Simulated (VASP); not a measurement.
# LaPRuO (P4/nmm) in VASP: notebook, part 2 of 2

VASP 6.6.1. Earlier steps stand in the parts before.

## 4. Single point, PBE (17.92 Å³/atom)

This run uses another cell than the first one, of 17.92 Å³/atom.

Contents of INCAR:

```
SYSTEM = LaPRuO
ALGO = Normal
EDIFF = 1E-6
ENCUT = 520
GGA = PE
ISIF = 2
ISMEAR = 0
LASPH = .True.
LCHARG = .False.
LREAL = .False.
LWAVE = .False.
NBANDS = 46
NELM = 100
PREC = Accurate
SIGMA = 0.05
```

Contents of KPOINTS:

```
k-points
0
Gamma
  8 8 4
  0 0 0
```

Contents of POSCAR:

```
LaPRuO
1.0
    4.0800821740      0.0000000000      0.0000000000
    0.0000000000      4.0800821740      0.0000000000
    0.0000000000      0.0000000000      8.6123335010
La P Ru O
2 2 2 2
Direct
    0.0000000000      0.5000000000      0.8565844966
    0.5000000000      0.0000000000      0.1434155034
    0.5000000000      0.0000000000      0.6339721614
    0.0000000000      0.5000000000      0.3660278386
    0.0000000000      0.0000000000      0.5000000000
    0.5000000000      0.5000000000      0.5000000000
    0.5000000000      0.5000000000      0.0000000000
    0.0000000000      0.0000000000      0.0000000000
```

Potentials or basis: VASP PAW PBE potentials, release 64 (La, P, Ru_pv, O).

Launch:

```bash
cat potpaw_PBE.64/La/POTCAR potpaw_PBE.64/P/POTCAR potpaw_PBE.64/Ru_pv/POTCAR potpaw_PBE.64/O/POTCAR > POTCAR
mpirun -np 1 vasp_std > vasp.out
```

OUTCAR:

```text
SYSTEM = LaPRuO
   EDIFF = 1E-6
   ENCUT = 520
   GGA = PE
   ISIF = 2
   ISMEAR = 0
   LASPH = .True.
   LREAL = .False.
   NELM = 100
   PREC = Accurate

 ion  position               nearest neighbor table
   1  0.000  0.500  0.857-   7 2.38   8 2.38   8 2.38   7 2.38
   2  0.500  0.000  0.143-   7 2.38   8 2.38   7 2.38   8 2.38
   3  0.500  0.000  0.634-   5 2.34   6 2.34   6 2.34   5 2.34
   4  0.000  0.500  0.366-   5 2.34   6 2.34   5 2.34   6 2.34
   5  0.000  0.000  0.500-   3 2.34   4 2.34   4 2.34   3 2.34   6 2.89   6 2.89   6 2.89   6 2.89

   6  0.500  0.500  0.500-   3 2.34   4 2.34   3 2.34   4 2.34   5 2.89   5 2.89   5 2.89   5 2.89

   7  0.500  0.500  0.000-   1 2.38   2 2.38   2 2.38   1 2.38
   8  0.000  0.000  0.000-   1 2.38   2 2.38   1 2.38   2 2.38

  LATTYP: Found a simple tetragonal cell.
 ALAT       =     4.0800821740
 C/A-ratio  =     2.1108235407

  Lattice vectors:

 A1 = (   4.0800821740,   0.0000000000,   0.0000000000)
 A2 = (   0.0000000000,   4.0800821740,   0.0000000000)
 A3 = (   0.0000000000,   0.0000000000,   8.6123335010)

Analysis of symmetry for initial positions (statically):
=====================================================================
 Subroutine PRICEL returns:
 Original cell was already a primitive cell.

 Routine SETGRP: Setting up the symmetry group for a
 simple tetragonal supercell.

 Subroutine GETGRP returns: Found 16 space group operations
 (whereof  8 operations were pure point group operations)
 out of a pool of 16 trial point group operations.

The static configuration has the point symmetry D_2d.
 The point group associated with its full space group is D_4h.

Analysis of symmetry for dynamics (positions and initial velocities):
=====================================================================
 Subroutine PRICEL returns:
 Original cell was already a primitive cell.

 Routine SETGRP: Setting up the symmetry group for a
 simple tetragonal supercell.

 Subroutine GETGRP returns: Found 16 space group operations
 (whereof  8 operations were pure point group operations)
 out of a pool of 16 trial point group operations.

The dynamic configuration has the point symmetry D_2d.
 The point group associated with its full space group is D_4h.

 Subroutine INISYM returns: Found 16 space group operations
 (whereof  8 operations are pure point group operations),
 and found     1 'primitive' translations

----------------------------------------------------------------------------------------

                                     Primitive cell

  volume of cell :     143.3701

  direct lattice vectors                    reciprocal lattice vectors
     4.080082174  0.000000000  0.000000000     0.245093103  0.000000000  0.000000000
     0.000000000  4.080082174  0.000000000     0.000000000  0.245093103  0.000000000
     0.000000000  0.000000000  8.612333501     0.000000000  0.000000000  0.116112550

  length of vectors
     4.080082174  4.080082174  8.612333501     0.245093103  0.245093103  0.116112550

  position of ions in fractional coordinates (direct lattice)
     0.000000000  0.500000000  0.856584497
     0.500000000  0.000000000  0.143415503
     0.500000000  0.000000000  0.633972161
[... 49 lines left out ...]
  0.500000  0.000000  0.000000      2.000000
  0.125000  0.125000  0.000000      4.000000
[... 16 lines left out ...]
  0.375000  0.125000  0.250000     16.000000
  0.500000  0.125000  0.250000      8.000000
 [... further k-points ...]
   k-points           NKPTS =     45   k-points in BZ     NKDIM =     45   number of bands    NBANDS=     46
   number of dos      NEDOS =    301   number of ions     NIONS =      8
   total plane-waves  NPLWV =  57600
   dimension x,y,z NGX =    30 NGY =   30 NGZ =   64
   dimension x,y,z NGXF=    60 NGYF=   60 NGZF=  128
   ions per type =               2   2   2   2
   NGX,Y,Z   is equivalent  to a cutoff of  12.22, 12.22, 12.35 a.u.
   NGXF,Y,Z  is equivalent  to a cutoff of  24.45, 24.45, 24.71 a.u.
 SYSTEM =  LaPRuO
   PREC   = accura    normal or accurate (medium, high low for compatibility)
   ISTART =      0    job   : 0-new  1-cont  2-samecut
   ICHARG =      2    charge: 1-file 2-atom 10-const
   ISPIN  =      1    spin polarized calculation?
   LNONCOLLINEAR =      F non collinear calculations
   LSORBIT =      F    spin-orbit coupling
   LASPH  =      T    aspherical Exc in radial PAW
   ENCUT  =  520.0 eV  38.22 Ry    6.18 a.u.   7.59  7.59 16.01*2*pi/ulx,y,z
   NELM   =    100;   NELMIN=  2; NELMDL= -5     # of ELM steps
   EDIFF  = 0.1E-05   stopping-criterion for ELM
   LREAL  =      F    real-space projection
   EDIFFG = 0.1E-04   stopping-criterion for IOM
   NSW    =      0    number of steps for IOM
   IBRION =     -1    ionic relax: 0-MD 1-quasi-New 2-CG
   NFREE  =      0    steps in history (QN), initial steepest desc. (CG)
   ISIF   =      2    stress and relaxation
   ISYM   =      2    0-nonsym 1-usesym 2-fastsym
   POTIM  = 0.5000    time-step for ionic-motion
   TEBEG  =    0.0;   TEEND  =   0.0 temperature during run
   PSTRESS=    0.0 pullay stress
   NELECT =      72.0000    total number of electrons
   NUPDOWN=      -1.0000    fix difference up-down
   EMIN   =  10.00;   EMAX   =-10.00  energy-range for DOS
   EFERMI =   0.00;   METHOD = LEGACY
   ISMEAR =     0;   SIGMA  =   0.05  broadening in eV -4-tet -1-fermi 0-gaus
   EFERMI_NEDOS =   21; number of points for ismear=-14 and -15
   IALGO  =     38    algorithm
   IMIX   =      4    mixing-type and parameters
     AMIX     =   0.40;   BMIX     =  1.00
     AMIX_MAG =   1.60;   BMIX_MAG =  1.00
  volume/ion in A,a.u.               =      17.92       120.94
  Fermi-wavevector in a.u.,A,eV,Ry     =   1.301266  2.459036 23.038656  1.693293
  Thomas-Fermi vector in A             =   2.432411
   LORBIT       =      0    0 simple, 1 ext, 2 COOP (PROOUT), +10 PAW based schemes
   GGA     = PE    functional components
   LHFCALC =     F    Hartree Fock is set to
   AEXX    =    0.0000 exact exchange contribution
   IVDW    =     0    specifies the selected vdW correction
   LEPSILON=     F    determine dielectric tensor
   LRPA    =     F    only Hartree local field effects (RPA)
 non-spin polarized calculation
 Gauss-broadening in eV      SIGMA  =   0.05
  energy-cutoff  :      520.00
  volume of cell :      143.37
 maximum number of plane-waves:      3880
   NGX = 15   NGY = 15   NGZ = 33

 number of electron      72.0000010 magnetization

 Free energy of the ion-electron system (eV)
  ---------------------------------------------------
  ext. energy  EPLUGINS =         0.00000000
  ---------------------------------------------------
  free energy    TOTEN  =       -65.50393208 eV

  energy without entropy =      -65.50032300  energy(sigma->0) =      -65.50212754

 E-fermi :   8.3791     XC(G=0): -10.8635

 val. band max:        8.3620433339   @ k =   0.1250   0.1250   0.2500
 cond. band min:       8.3851884619   @ k =   0.1250   0.1250   0.5000
 fundamental gap:      0.0231451280
 Fermi energy:         8.3790551222

 k-point     1 :       0.0000    0.0000    0.0000
  band No.  band energies     occupation
      1     -34.2056      2.00000
      2     -34.2056      2.00000
      3     -33.9429      2.00000
      4     -33.9429      2.00000
      5     -33.8205      2.00000
      6     -33.7541      2.00000
[... 1165 lines left out ...]
     45      11.3629      0.00000
     46      11.3732      0.00000

 [... further k-points ...]

------------------------ aborting loop because EDIFF is reached ----------------------------------------

  FORCE on cell =-STRESS in cart. coord.  units (eV):
  Direction    XX          YY          ZZ          XY          YZ          ZX
  --------------------------------------------------------------------------------------
  -------------------------------------------------------------------------------------
  Total       -1.8669439     -1.8669439     -1.8762739      0.0000000      0.0000000      0.0000000
  in kB      -20.8633086    -20.8633086    -20.9675733      0.0000000      0.0000000      0.0000000
  external PRESSURE =     -20.8980635 kB  Pullay stress =       0.0000000 kB

 VOLUME and BASIS-vectors are now :
 -----------------------------------------------------------------------------
  energy-cutoff  :      520.00
  volume of cell :      143.37
      direct lattice vectors                 reciprocal lattice vectors
     4.080082174  0.000000000  0.000000000     0.245093103  0.000000000  0.000000000
     0.000000000  4.080082174  0.000000000     0.000000000  0.245093103  0.000000000
     0.000000000  0.000000000  8.612333501     0.000000000  0.000000000  0.116112550

 POSITION                                       TOTAL-FORCE (eV/Angst)
 -----------------------------------------------------------------------------------
      0.00000      2.04004      7.37719         0.000000      0.000000      0.006664
      2.04004      0.00000      1.23514         0.000000     -0.000000     -0.006664
      2.04004      0.00000      5.45998         0.000000     -0.000000     -0.003866
      0.00000      2.04004      3.15235        -0.000000     -0.000000      0.003866
      0.00000      0.00000      4.30617         0.000000      0.000000     -0.000000
      2.04004      2.04004      4.30617         0.000000     -0.000000     -0.000000
      2.04004      2.04004      0.00000         0.000000      0.000000     -0.000000
      0.00000      0.00000      0.00000         0.000000     -0.000000     -0.000000
 -----------------------------------------------------------------------------------
    total drift:                                0.000000      0.000000      0.000000

  FREE ENERGIE OF THE ION-ELECTRON SYSTEM (eV)
  ---------------------------------------------------
  free  energy   TOTEN  =       -65.5039320793 eV

  energy  without entropy=      -65.5003229993  energy(sigma->0) =      -65.50212754
```

Run time: 3.2 min. Hardware: 1 thread of Intel Xeon 6975P-C (Granite Rapids), shared host; peak memory 0.44 GiB.

What came out:

```yaml
Free_energy: -65.5039 eV
Pressure: -2.1 GPa
Largest_force: 0.007 eV/Å
Band_gap_on_the_k_mesh: zero (bands 36 and 37 overlap by 0.98 eV)
```

Forces in eV/Å, atoms in the order of the input:
```
La   0.000  0.000  0.007
La   0.000  0.000 -0.007
P    0.000  0.000 -0.004
P    0.000  0.000  0.004
Ru   0.000  0.000  0.000
Ru   0.000  0.000  0.000
O    0.000  0.000  0.000
O    0.000  0.000  0.000
```

Levels at points of the mesh, in eV from the Fermi level:
| k point | band 33 | band 34 | band 35 | band 36 | band 37 | band 38 | band 39 | band 40 |
| --- | --- | --- | --- | --- | --- | --- | --- | --- |
| (0.00, 0.00, 0.00) | -0.23 | -0.06 | 0.34 | 0.34 | 1.41 | 1.50 | 2.31 | 2.49 |
| (0.50, 0.00, 0.00) | -1.94 | -1.94 | -0.77 | -0.77 | 1.67 | 1.67 | 1.91 | 1.91 |
| (0.50, 0.50, 0.00) | -1.81 | -1.81 | -0.68 | -0.68 | -0.64 | -0.64 | 1.63 | 1.63 |
| (0.00, 0.00, 0.50) | -0.23 | 0.09 | 0.34 | 0.34 | 1.16 | 1.41 | 1.84 | 2.69 |
| (0.50, 0.00, 0.50) | -1.90 | -1.90 | -0.85 | -0.85 | 1.84 | 1.84 | 2.03 | 2.03 |
| (0.50, 0.50, 0.50) | -1.90 | -1.90 | -0.70 | -0.70 | -0.64 | -0.64 | 1.63 | 1.63 |

Caveat: spin-orbit coupling is left out, which moves the levels of the heavy elements.

## 5. Single point, PBE (18.27 Å³/atom)

This run uses another cell than the first one, of 18.27 Å³/atom.

Contents of INCAR:

```
PREC = Accurate ; ENCUT = 520
EDIFF = 1E-6 ; ISMEAR = 0
SIGMA = 0.05 ; LREAL = False
LASPH = True ; NELM = 60
ALGO = Normal ; ISIF = 2
LWAVE = False ; LCHARG = True
GGA = PE ; LELF = True
LVHAR = True ; NBANDS = 46
```

Contents of KPOINTS:

```
regular mesh
0
Gamma
  8 8 4
```

Contents of POSCAR:

```
LaPRuO
1.0
    4.0960785335      0.0000000000      0.0000000000
    0.0000000000      4.0960785335      0.0000000000
    0.0000000000      0.0000000000      8.7127504874
La P Ru O
2 2 2 2
Direct
    0.0000000000      0.5000000000      0.8578043173
    0.5000000000      0.0000000000      0.1421956827
    0.5000000000      0.0000000000      0.6321604614
    0.0000000000      0.5000000000      0.3678395386
    0.0000000000      0.0000000000      0.5000000000
    0.5000000000      0.5000000000      0.5000000000
    0.5000000000      0.5000000000      0.0000000000
    0.0000000000      0.0000000000      0.0000000000
```

Launch:

```bash
cat potpaw_PBE.64/La/POTCAR potpaw_PBE.64/P/POTCAR potpaw_PBE.64/Ru_pv/POTCAR potpaw_PBE.64/O/POTCAR > POTCAR
mpirun -np 1 vasp_std > vasp.out
```

It took 4 min on 1 thread of Intel Xeon 6975P-C (Granite Rapids), shared host; peak memory 0.44 GiB.

It converged, with:

| Property | Result |
| --- | --- |
| Free energy | -65.4540 eV |
| Pressure | -3.8 GPa |
| Largest force | 0.003 eV/Å |
| Band gap on the k mesh | zero (bands 36 and 37 overlap by 0.97 eV) |

Forces on the atoms (eV/Å):
```
La   0.000  0.000  0.003
La   0.000  0.000 -0.003
P    0.000  0.000 -0.002
P    0.000  0.000  0.002
Ru   0.000  0.000  0.000
Ru   0.000  0.000  0.000
O    0.000  0.000  0.000
O    0.000  0.000  0.000
```

Levels at points of the mesh, in eV from the Fermi level:
```
           k point  band 34  band 35  band 36  band 37  band 38  band 39
(0.00, 0.00, 0.00)    -0.06     0.34     0.34     1.37     1.48     2.22
(0.50, 0.00, 0.00)    -1.93    -0.76    -0.76     1.65     1.65     1.90
(0.50, 0.50, 0.00)    -1.81    -0.67    -0.67    -0.63    -0.63     1.58
(0.00, 0.00, 0.50)     0.09     0.33     0.33     1.13     1.37     1.79
(0.50, 0.00, 0.50)    -1.89    -0.83    -0.83     1.81     1.81     2.01
(0.50, 0.50, 0.50)    -1.90    -0.68    -0.68    -0.63    -0.63     1.58
```

Caveat: the cell stands under tension; spin-orbit coupling is left out, which moves the levels of the heavy elements.

## 6. Summary

```tsv
cell	gap on the mesh (eV)	pressure (GPa)	largest force (eV/Å)
a = 4.032, b = 4.032, c = 8.299 Å, 8 atoms, atomic positions A	none	4.3	0.01
a = 4.048, b = 4.048, c = 8.406 Å, 8 atoms, atomic positions B	none	1.9	0.01
a = 4.080, b = 4.080, c = 8.612 Å, 8 atoms, atomic positions C	none	-2.1	0.01
a = 4.096, b = 4.096, c = 8.713 Å, 8 atoms, atomic positions D	none	-3.8	-
```

Alike in all rows: task single point; level PBE; potentials or basis VASP PAW PBE potentials, release 64 (La, P, Ru_pv, O); no spin polarisation; k mesh 8 × 8 × 4; cutoff (eV) 520; smearing gaussian 0.05 eV.

Caveats: spin-orbit coupling is left out, which moves the levels of the heavy elements; the cell stands under pressure (at least some runs); the cell stands under tension (at least some runs).

Absolute energies hang on the potentials; compare differences alone.

The gap in the log of VASP goes by the Fermi energy; the results here count the filled bands.